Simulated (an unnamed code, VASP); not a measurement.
## One calculation of CdS, two programs

File POSCAR:

```
CdS
1.0
    4.1500000000      0.0000000000      0.0000000000
   -2.0750000000      3.5940054300      0.0000000000
    0.0000000000      0.0000000000      6.7370000000
Cd S
2 2
Direct
    0.3333333333      0.6666666667      0.0000000000
    0.6666666667      0.3333333333      0.5000000000
    0.3333333333      0.6666666667      0.3750000000
    0.6666666667      0.3333333333      0.8750000000
```

Contents of INCAR.step1:

```
  ALGO = Normal
  EDIFF = 1E-5
  ENCUT = 400
  GGA = PE
  GGA_COMPAT = F
  ISIF = 2
  ISMEAR = 0
  LASPH = T
  LREAL = F
  LWAVE = T
  NBANDS = 26
  NELM = 120
  PREC = Accurate
  SIGMA = 0.01
```

Contents of INCAR.step2:

```
  AEXX = 0.2
  AGGAC = 0.81
  AGGAX = 0.72
  ALDAC = 0.19
  ALGO = Normal
  EDIFF = 1E-6
  ENCUT = 400
  GGA = B3
  GGA_COMPAT = F
  ISIF = 2
  ISMEAR = 0
  ISTART = 1
  LASPH = T
  LCHARG = T
  LELF = T
  LHFCALC = T
  LREAL = F
  LVHAR = T
  LWAVE = F
  NBANDS = 26
  NELM = 120
  PREC = Accurate
  PRECFOCK = Normal
  SIGMA = 0.01
```

File KPOINTS:

```
k-points
0
Gamma
  4 4 2
```

Input for the unnamed code:

```yaml
crystal:
  lattice:
    - [4.15, 0.0, 0.0]
    - [-2.075, 3.59400543, 0.0]
    - [0.0, 0.0, 6.737]
  atoms:
    - { symbol: Cd, position: [0.3333333333333333, 0.6666666666666666, 0.0] }
    - { symbol: Cd, position: [0.6666666666666666, 0.3333333333333333, 0.5] }
    - { symbol: S, position: [0.3333333333333333, 0.6666666666666666, 0.375] }
    - { symbol: S, position: [0.6666666666666666, 0.3333333333333333, 0.875] }
kpoints:
  mp_grid:
    grid: [4, 4, 2]
hamiltonian:
  xc: b3lyp
scf:
  occupations:
    method: fixed
output:
  eigenvalues: true
```

Alike in both runs: task single point; functional B3LYP; k mesh 4 × 4 × 2; no spin polarisation.

|  | VASP | unnamed code |
| --- | --- | --- |
| version | VASP 6.6.1 | unnamed code |
| potentials or method | VASP PAW PBE potentials, release 64 (Cd, S), cutoff 400 eV | plane waves, PAW |
| occupations | gaussian, width 0.01 eV | fixed |
| valence electrons in the cell | 36 | 52 |

The unnamed code gave:

| Item | Value |
| --- | --- |
| gap on the k mesh at the Fermi level (eV) | 2.49 |

**Question.** Estimate VASP's values.

**Answer.** gap on the k mesh at the Fermi level (eV): 2.54.

VASP's potentials were made for PBE, not for B3LYP. VASP's potentials hold 36 valence electrons a cell and the unnamed code's 52, so a difference there can come from the potentials and not from the codes.

The k mesh is coarse, so the values compare programs but aren't converged.
